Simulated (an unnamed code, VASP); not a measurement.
## Sn: VASP beside the unnamed code

Contents of POSCAR:

```
Sn
1.0
   -2.8100550682      2.8100550682      1.5147743026
    2.8100550682     -2.8100550682      1.5147743026
    2.8100550682      2.8100550682     -1.5147743026
Sn
2
Direct
    0.0000000000      0.0000000000      0.0000000000
    0.7500000000      0.2500000000      0.5000000000
```

INCAR.step1

```
SYSTEM = Sn
PREC = Accurate ; ENCUT = 520
ISMEAR = -1 ; SIGMA = 0.1
LREAL = .False. ; LASPH = .True.
NELM = 100 ; NBANDS = 21
GGA = PE ; ALGO = Normal
EDIFF = 1E-4 ; LWAVE = .True.
LCHARG = .False.
```

The input INCAR.step2:

```
SYSTEM = Sn
PREC = Accurate ; ENCUT = 520
EDIFF = 1E-7 ; ISMEAR = -1
SIGMA = 0.1 ; LREAL = .False.
LASPH = .True. ; NELM = 100
ALGO = Normal ; ISIF = 2
LWAVE = .False. ; LCHARG = .True.
METAGGA = R2SCAN ; LMIXTAU = .True.
LELF = .True. ; LVHAR = .True.
NBANDS = 21 ; ISTART = 1
```

KPOINTS

```
regular mesh
0
Gamma
  16 16 16
  0 0 0
```

Input for the unnamed code:

```yaml
crystal:
  lattice:
    - [-2.8100550682, 2.8100550682, 1.5147743026]
    - [2.8100550682, -2.8100550682, 1.5147743026]
    - [2.8100550682, 2.8100550682, -1.5147743026]
  atoms:
    - { symbol: Sn, position: [0.0, 0.0, 0.0] }
    - { symbol: Sn, position: [0.75, 0.25, 0.5] }
basis:
  ecutwfc: 500
kpoints:
  mp_grid: { grid: [16, 16, 16] }
  band_path:
    path:
      - [[0.0, 0.0, 0.0], [0.0, 0.0, 0.5], [-0.5, 0.5, 0.5], [0.0, 0.0, 0.0], [0.32264508, 0.32264508, -0.32264508]]
      - [[-0.32264508, 0.67735492, 0.32264508], [-0.5, 0.5, 0.5]]
      - [[0.0, 0.0, 0.5], [0.25, 0.25, 0.25], [0.0, 0.5, 0.0], [0.0, 0.0, 0.0]]
    npoints: 12
hamiltonian:
  xc: r2scan
scf:
  occupations: { method: fermi_dirac, width: 0.1 }
  n_extra_bands: 6
output:
  forces: true
  stress: true
  eigenvalues: true
```

Alike in both runs: task single point; functional r2SCAN; k mesh 16 × 16 × 16; occupations fermi-dirac, width 0.1 eV; no spin polarisation.

|  | VASP | unnamed code |
| --- | --- | --- |
| version | VASP 6.6.1 | unnamed code |
| potentials or method | VASP PAW PBE potentials, release 64 (Sn_d) | scalar-relativistic, plane waves, PAW |
| plane-wave cutoff (eV) | 520 | 500 |
| valence electrons in the cell | 28 | 28 |

```csv
,VASP,unnamed code,unnamed code less VASP
gap on the k mesh at the Fermi level (eV),none,none,-
pressure (GPa),10.9,10.9,-0.03
```

VASP's potentials were made for PBE, not for r2SCAN. A gap of «none» marks a metal or a gap that the smearing closes.

Cost of the runs:

- unnamed code: 20 s of wall time on 2 threads of an Arm Neoverse V2, started by `dft run input.yaml --threads 2 --pin off --max-ram 5120MiB --backend cpu --events-out ev --progress --plain --runs-dir out`.

Each time is that of a single run on a host shared with other jobs, which can slow it. A run may also have computed things that aren't shown. The unnamed code was a development build.
